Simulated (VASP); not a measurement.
Set up this calculation in VASP 6.6.1, as the native input.

| Item | Value |
| --- | --- |
| Task | single point |
| Functional | PBE |
| Potentials or basis | VASP PAW PBE potentials, release 64 (Br, I, Rb_sv) |
| Cutoff | 500 eV |
| k mesh | 4 × 4 × 4 |
| Occupations | gaussian, width 0.01 eV |
| Spin | no spin polarisation |
| Dipole correction | no |
| Further INCAR settings | ALGO = Normal; EDIFF = 1e-06; NBANDS = 24 |

The structure of Rb2IBr lies in POSCAR:

```
Rb2IBr
1.0
    2.5267563982      1.4588234867      8.2854884581
   -2.5267563982      1.4588234867      8.2854884581
    0.0000000000     -2.9176469734      8.2854884581
Br I Rb
1 1 2
Direct
    1.0000000000      0.0000000000      0.0000000000
    0.5000000000      0.5000000000      0.5000000000
    0.2557323224      0.2557323224      0.2557323224
    0.7442676776      0.7442676776      0.7442676776
```

These files were run (other wordings do the same):

INCAR

```
SYSTEM = Rb2IBr
PREC = Accurate ; ENCUT = 500
EDIFF = 1E-6 ; ISMEAR = 0
SIGMA = 0.01 ; LREAL = .False.
LASPH = .True. ; NELM = 120
ALGO = Normal ; ISIF = 2
LWAVE = .False. ; LCHARG = .True.
GGA = PE ; LELF = .True.
LVHAR = .True. ; NBANDS = 24
GGA_COMPAT = .False.
```

KPOINTS

```
regular mesh
0
Gamma
  4 4 4
  0 0 0
```

Potentials or basis: VASP PAW PBE potentials, release 64 (Br, I, Rb_sv).

Run with:

```console
$ cat potpaw_PBE.64/Br/POTCAR potpaw_PBE.64/I/POTCAR potpaw_PBE.64/Rb_sv/POTCAR > POTCAR
$ mpirun -np 1 vasp_std > vasp.out
```

It gave:

```yaml
Pressure: 0.5 GPa
Largest_force: 0.011 eV/Å
Band_gap_on_the_k_mesh: 3.79 eV
```

Caveat: spin-orbit coupling is left out, which moves the levels of the heavy elements.

Run time: 3 min on 1 thread of Intel Xeon 8481C, with other jobs on the host, peak memory 0.55 GiB.
